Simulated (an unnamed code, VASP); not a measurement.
**Si7Ge: VASP beside the unnamed code**

```
Si Ge
1.0
     0.00000   -5.45918    0.00000
     0.00000    0.00000   -5.45918
    16.91835    0.00000    0.00000
Si Ge
14 2
Direct
  0.74740 0.74740 0.44494
  0.74740 0.74740 0.12226
  0.50000 0.50000 0.36343
  0.50000 0.50000 0.04075
  0.50000 0.00000 0.52477
  0.50000 0.00000 0.20209
  0.00000 0.50000 0.52477
  0.00000 0.50000 0.20209
  0.74740 0.25260 0.60460
  0.74740 0.25260 0.28192
  0.25260 0.74740 0.60460
  0.25260 0.74740 0.28192
  0.25260 0.25260 0.44494
  0.25260 0.25260 0.12226
  0.00000 0.00000 0.36343
  0.00000 0.00000 0.04075
```

Alike in both runs: task single point; functional PBEsol; k mesh 6 × 6 × 3; occupations gaussian, width 0.03 eV; no spin polarisation.

```csv
,VASP,unnamed code
version,VASP 6.6.1,unnamed code
potentials or method,"VASP PAW PBE potentials, release 64 (Si, Ge_d)","scalar-relativistic, plane waves, PAW"
plane-wave cutoff (eV),520,420
valence electrons in the cell,84,84
```

The unnamed code gave:

```
gap on the k mesh at the Fermi level (eV) : none
rms of the force components (eV/Å)        : 0.080
```

Task: Which values does VASP return?

Result: gap on the k mesh at the Fermi level (eV): none; rms of the force components (eV/Å): 0.077.

VASP's potentials were made for PBE, not for PBEsol. Atom by atom the forces differ by 0.004 eV/Å (rms over components). A gap of «none» marks a metal or a gap that the smearing closes.

Run times:

- unnamed code: 34 s of wall time on 2 threads of an Intel Xeon Platinum 8175M (Skylake/Cascade Lake), started by `dft run input.yaml --threads 2 --pin off --max-ram 5120MiB --backend cpu --events-out ev --progress --plain --runs-dir out`.

Each run was timed once on a host shared with other jobs, which can slow it. A time includes anything else that the run computed. The unnamed code was a development build. These times show the scale of the cost.
